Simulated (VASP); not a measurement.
# SnO2 (P4_2/mnm) in VASP: single point with PBE

Aim: the single point of SnO2 with PBE.

Everything below comes from runs of VASP 6.6.1. Logs are shortened: lines on timing, memory, paths and dates and some standing lists are left out, and cuts for length are marked.

## Step 1: The cell of the first run

The structure is tetragonal, space group P4_2/mnm (No. 136). Conventional cell: a = 4.827 Å, b = 4.827 Å, c = 3.238 Å, α = 90.00°, β = 90.00°, γ = 90.00°. Within 2.8 Å of Sn (site symmetry mmm) lie 6 O at 2.09 Å. O (site symmetry m2m) has 3 Sn at 2.09 Å and 1 O at 2.64 Å within 2.8 Å.

## Step 2: Single point, PBE

File INCAR:

```
SYSTEM = SnO2
PREC = Accurate ; ENCUT = 600
EDIFF = 1E-6 ; ISMEAR = 0
SIGMA = 0.02 ; LREAL = .False.
LASPH = .True. ; NELM = 120
ALGO = Normal ; ISIF = 2
LWAVE = .False. ; LCHARG = .False.
GGA = PE ; NBANDS = 122
GGA_COMPAT = .False.
```

File KPOINTS:

```
Automatic mesh
0
Gamma
  3 3 3
  0 0 0
```

File POSCAR:

```
SnO2
1.0
    4.8271899921     -4.8271899921      0.0000000000
    4.8271899921      4.8271899921      0.0000000000
   -4.8271899921      0.0000000000      6.4763047102
Sn O
8 16
Direct
    0.1250000000      0.6250000000      0.2500000000
    0.3750000000      0.8750000000      0.7500000000
    0.6250000000      0.1250000000      0.2500000000
    0.8750000000      0.3750000000      0.7500000000
    0.0000000000      0.0000000000      0.0000000000
    0.2500000000      0.2500000000      0.5000000000
    0.5000000000      0.5000000000      0.0000000000
    0.7500000000      0.7500000000      0.5000000000
    0.8184234794      0.6250000000      0.2500000000
    0.0684234794      0.8750000000      0.7500000000
    0.3184234794      0.1250000000      0.2500000000
    0.5684234794      0.3750000000      0.7500000000
    0.4315765206      0.6250000000      0.2500000000
    0.6815765206      0.8750000000      0.7500000000
    0.9315765206      0.1250000000      0.2500000000
    0.1815765206      0.3750000000      0.7500000000
    0.0000000000      0.3065765206      0.0000000000
    0.2500000000      0.5565765206      0.5000000000
    0.5000000000      0.8065765206      0.0000000000
    0.7500000000      0.0565765206      0.5000000000
    0.0000000000      0.6934234794      0.0000000000
    0.2500000000      0.9434234794      0.5000000000
    0.5000000000      0.1934234794      0.0000000000
    0.7500000000      0.4434234794      0.5000000000
```

Potentials or basis: VASP PAW PBE potentials, release 64 (Sn_d, O).

Command:

```
$ cat potpaw_PBE.64/Sn_d/POTCAR potpaw_PBE.64/O/POTCAR > POTCAR
$ mpirun -np 1 vasp_std > vasp.out
```

OUTCAR:

```text
SYSTEM = SnO2
   PREC = Accurate
   ENCUT = 600
   EDIFF = 1E-6
   ISMEAR = 0
   LREAL = .False.
   LASPH = .True.
   NELM = 120
   ISIF = 2
   GGA = PE

 ion  position               nearest neighbor table
   1  0.125  0.625  0.250-  17 2.09  18 2.09  21 2.09  22 2.09   9 2.09  13 2.09   2 3.24   4 3.24

   2  0.375  0.875  0.750-  18 2.09  19 2.09  22 2.09  23 2.09  10 2.09  14 2.09   3 3.24   1 3.24

   3  0.625  0.125  0.250-  19 2.09  20 2.09  23 2.09  24 2.09  11 2.09  15 2.09   4 3.24   2 3.24
[... 13 lines left out ...]
  11  0.318  0.125  0.250-   5 2.09   6 2.09   3 2.09
  12  0.568  0.375  0.750-   6 2.09   7 2.09   4 2.09
  13  0.432  0.625  0.250-   7 2.09   8 2.09   1 2.09
  14  0.682  0.875  0.750-   5 2.09   8 2.09   2 2.09
[... 8 lines left out ...]
  23  0.500  0.193  0.000-   2 2.09   3 2.09   7 2.09
  24  0.750  0.443  0.500-   3 2.09   4 2.09   8 2.09

  LATTYP: Found a body centered tetragonal cell.
 ALAT       =     6.8266775550
 C/A-ratio  =     1.8973518694

  Lattice vectors:

 A1 = (   0.0000000000,  -4.8271899921,  -6.4763047102)
 A2 = (   0.0000000000,   4.8271899921,  -6.4763047102)
 A3 = (   4.8271899921,   0.0000000000,   6.4763047102)

Analysis of symmetry for initial positions (statically):
=====================================================================
 Subroutine PRICEL returns following result:

  LATTYP: Found a simple tetragonal cell.
 ALAT       =     4.8271899921
 C/A-ratio  =     0.6708151866

  Lattice vectors:

 A1 = (   4.8271899921,   0.0000000000,   0.0000000000)
 A2 = (   0.0000000000,   4.8271899921,  -0.0000000000)
 A3 = (   0.0000000000,   0.0000000000,   3.2381523551)

   4 primitive cells build up your supercell.

 Routine SETGRP: Setting up the symmetry group for a
 body centered tetragonal supercell.

 Subroutine GETGRP returns: Found 16 space group operations
 (whereof  8 operations were pure point group operations)
 out of a pool of 16 trial point group operations.

The static configuration has the point symmetry D_2h.
 The point group associated with its full space group is D_4h.

Analysis of symmetry for dynamics (positions and initial velocities):
=====================================================================
 Subroutine PRICEL returns following result:

  LATTYP: Found a simple tetragonal cell.
[... 109 lines left out ...]
   LREAL  =      F    real-space projection
   EDIFFG = 0.1E-04   stopping-criterion for IOM
   NSW    =      0    number of steps for IOM
   IBRION =     -1    ionic relax: 0-MD 1-quasi-New 2-CG
   NFREE  =      0    steps in history (QN), initial steepest desc. (CG)
   ISIF   =      2    stress and relaxation
   ISYM   =      2    0-nonsym 1-usesym 2-fastsym
   POTIM  = 0.5000    time-step for ionic-motion
   TEBEG  =    0.0;   TEEND  =   0.0 temperature during run
   PSTRESS=    0.0 pullay stress
   NELECT =     208.0000    total number of electrons
   NUPDOWN=      -1.0000    fix difference up-down
   EMIN   =  10.00;   EMAX   =-10.00  energy-range for DOS
   EFERMI =   0.00;   METHOD = LEGACY
   ISMEAR =     0;   SIGMA  =   0.02  broadening in eV -4-tet -1-fermi 0-gaus
   EFERMI_NEDOS =   21; number of points for ismear=-14 and -15
   IALGO  =     38    algorithm
   IMIX   =      4    mixing-type and parameters
     AMIX     =   0.40;   BMIX     =  1.00
     AMIX_MAG =   1.60;   BMIX_MAG =  1.00
  volume/ion in A,a.u.               =      12.58        84.87
  Fermi-wavevector in a.u.,A,eV,Ry     =   1.446041  2.732621 28.450251  2.091034
  Thomas-Fermi vector in A             =   2.564155
   LORBIT       =      0    0 simple, 1 ext, 2 COOP (PROOUT), +10 PAW based schemes
   GGA     = PE    functional components
   LHFCALC =     F    Hartree Fock is set to
   AEXX    =    0.0000 exact exchange contribution
   IVDW    =     0    specifies the selected vdW correction
   LEPSILON=     F    determine dielectric tensor
   LRPA    =     F    only Hartree local field effects (RPA)
 non-spin polarized calculation
 Gauss-broadening in eV      SIGMA  =   0.02
  energy-cutoff  :      600.00
  volume of cell :      301.82
 maximum number of plane-waves:     10114
 NGX is ok and might be reduce to    54

 number of electron     208.0000026 magnetization

 Free energy of the ion-electron system (eV)
  ---------------------------------------------------
  ext. energy  EPLUGINS =         0.00000000
  ---------------------------------------------------
  free energy    TOTEN  =      -149.27751738 eV

  energy without entropy =     -149.27751738  energy(sigma->0) =     -149.27751738

 E-fermi :   5.6249     XC(G=0): -10.9763

 val. band max:        5.5311986204   @ k =   0.0000   0.0000   0.0000
 cond. band min:       6.2007803245   @ k =   0.0000   0.0000   0.0000
 fundamental gap:      0.6695817041
 Fermi energy:         5.6248918383

 k-point     1 :       0.0000    0.0000    0.0000
  band No.  band energies     occupation
      1     -15.5046      2.00000
      2     -15.2884      2.00000
      3     -15.2884      2.00000
      4     -15.0562      2.00000
      5     -15.0562      2.00000
      6     -15.0562      2.00000
[... 703 lines left out ...]
    115      13.4851      0.00000
    116      13.6547      0.00000
 [bands above 116 left out]

------------------------ aborting loop because EDIFF is reached ----------------------------------------

  FORCE on cell =-STRESS in cart. coord.  units (eV):
  Direction    XX          YY          ZZ          XY          YZ          ZX
  --------------------------------------------------------------------------------------
  -------------------------------------------------------------------------------------
  Total        0.6478864      0.6478864      1.1125191     -0.0000000      0.0000000      0.0000000
  in kB        3.4392470      3.4392470      5.9057087     -0.0000000      0.0000000      0.0000000
  external PRESSURE =       4.2614009 kB  Pullay stress =       0.0000000 kB

 VOLUME and BASIS-vectors are now :
 -----------------------------------------------------------------------------
  energy-cutoff  :      600.00
  volume of cell :      301.82
      direct lattice vectors                 reciprocal lattice vectors
     4.827189992 -4.827189992  0.000000000     0.103579930 -0.103579930  0.077204521
     4.827189992  4.827189992  0.000000000     0.103579930  0.103579930  0.077204521
    -4.827189992  0.000000000  6.476304710     0.000000000  0.000000000  0.154409041

 POSITION                                       TOTAL-FORCE (eV/Angst)
 -----------------------------------------------------------------------------------
      2.41359      2.41359      1.61908         0.000000     -0.000000     -0.000000
      2.41359      2.41359      4.85723         0.000000     -0.000000     -0.000000
      2.41359     -2.41359      1.61908         0.000000     -0.000000     -0.000000
      2.41359     -2.41359      4.85723         0.000000     -0.000000     -0.000000
      0.00000      0.00000      0.00000         0.000000     -0.000000     -0.000000
      0.00000      0.00000      3.23815         0.000000     -0.000000     -0.000000
[... 16 lines left out ...]
      3.34729     -1.47990      0.00000         0.011004      0.011004     -0.000000
      3.34729     -1.47990      3.23815         0.011004      0.011004     -0.000000
 -----------------------------------------------------------------------------------
    total drift:                               -0.000000     -0.000000      0.000000

  FREE ENERGIE OF THE ION-ELECTRON SYSTEM (eV)
  ---------------------------------------------------
  free  energy   TOTEN  =      -149.2775173836 eV

  energy  without entropy=     -149.2775173836  energy(sigma->0) =     -149.27751738
```

OSZICAR:

```text
N       E                     dE             d eps       ncg     rms          rms(c)
DAV:   1     0.421530424457E+04    0.42153E+04   -0.94804E+04  1632   0.291E+03
DAV:   2     0.960612301918E+03   -0.32547E+04   -0.31019E+04  1464   0.941E+02
DAV:   3    -0.481140310150E+02   -0.10087E+04   -0.96417E+03  1608   0.350E+02
DAV:   4    -0.168580156897E+03   -0.12047E+03   -0.11797E+03  1724   0.130E+02
DAV:   5    -0.173555413206E+03   -0.49753E+01   -0.49185E+01  1712   0.269E+01    0.307E+01
DAV:   6    -0.148702473678E+03    0.24853E+02   -0.95069E+01  2256   0.719E+01    0.108E+01
DAV:   7    -0.149391915404E+03   -0.68944E+00   -0.10668E+01  1608   0.965E+00    0.664E+00
DAV:   8    -0.149373611676E+03    0.18304E-01   -0.17554E+00  1912   0.661E+00    0.198E+00
DAV:   9    -0.149275386230E+03    0.98225E-01   -0.67453E-01  2056   0.537E+00    0.450E-01
DAV:  10    -0.149276868993E+03   -0.14828E-02   -0.48119E-02  2104   0.124E+00    0.118E-01
DAV:  11    -0.149277488387E+03   -0.61939E-03   -0.42896E-03  2048   0.375E-01    0.419E-02
DAV:  12    -0.149277543767E+03   -0.55380E-04   -0.38708E-04  1824   0.881E-02    0.420E-02
DAV:  13    -0.149277515040E+03    0.28727E-04   -0.18272E-04  2040   0.914E-02    0.869E-03
DAV:  14    -0.149277516455E+03   -0.14155E-05   -0.17459E-05  1544   0.159E-02    0.594E-03
DAV:  15    -0.149277517384E+03   -0.92842E-06   -0.78593E-07   920   0.554E-03
   1 F= -.14927752E+03 E0= -.14927752E+03  d E =-.123039E-12
```

stdout:

```text
POSCAR found type information on POSCAR SnO
 POSCAR found :  2 types and      24 ions
 scaLAPACK will be used
 -----------------------------------------------------------------------------
|                                                                             |
|                                                                             |
|     You have a (more or less) 'large supercell' and for larger cells it     |
|     might be more efficient to use real-space projection operators.         |
|     Therefore, try LREAL= Auto in the INCAR file.                           |
|     Mind: For very accurate calculation, you might also keep the            |
|     reciprocal projection scheme (i.e. LREAL=.FALSE.).                      |
|                                                                             |
 -----------------------------------------------------------------------------

 LDA part: xc-table for (Slater+PW92), standard interpolation
 POSCAR, INCAR and KPOINTS ok, starting setup
 FFT: planning ... GRIDC
 FFT: planning ... GRID_SOFT
 FFT: planning ... GRID
 WAVECAR not read
 entering main loop
```

Run time: 8.2 min. Hardware: 1 thread of Intel Xeon Platinum 8259CL at 2.50GHz (Skylake/Cascade Lake), shared host; peak memory 0.59 GiB.

What came out:

```yaml
Free_energy: -149.2775 eV
Pressure: 0.4 GPa
Largest_force: 0.016 eV/Å
Band_gap_on_the_k_mesh: 0.67 eV
```

Forces in eV/Å, atoms in the order of the input:
```
Sn   0.000  0.000  0.000
Sn   0.000  0.000  0.000
Sn   0.000  0.000  0.000
Sn   0.000  0.000  0.000
Sn   0.000  0.000  0.000
Sn   0.000  0.000  0.000
Sn   0.000  0.000  0.000
Sn   0.000  0.000  0.000
O    0.011 -0.011  0.000
O    0.011 -0.011  0.000
O    0.011 -0.011  0.000
O    0.011 -0.011  0.000
O   -0.011  0.011  0.000
O   -0.011  0.011  0.000
O   -0.011  0.011  0.000
O   -0.011  0.011  0.000
O   -0.011 -0.011  0.000
O   -0.011 -0.011  0.000
O   -0.011 -0.011  0.000
O   -0.011 -0.011  0.000
O    0.011  0.011  0.000
O    0.011  0.011  0.000
O    0.011  0.011  0.000
O    0.011  0.011  0.000
```

Caveat: semilocal functionals underestimate gaps, and a narrow one can read as zero; spin-orbit coupling is left out, which moves the levels of the heavy elements.
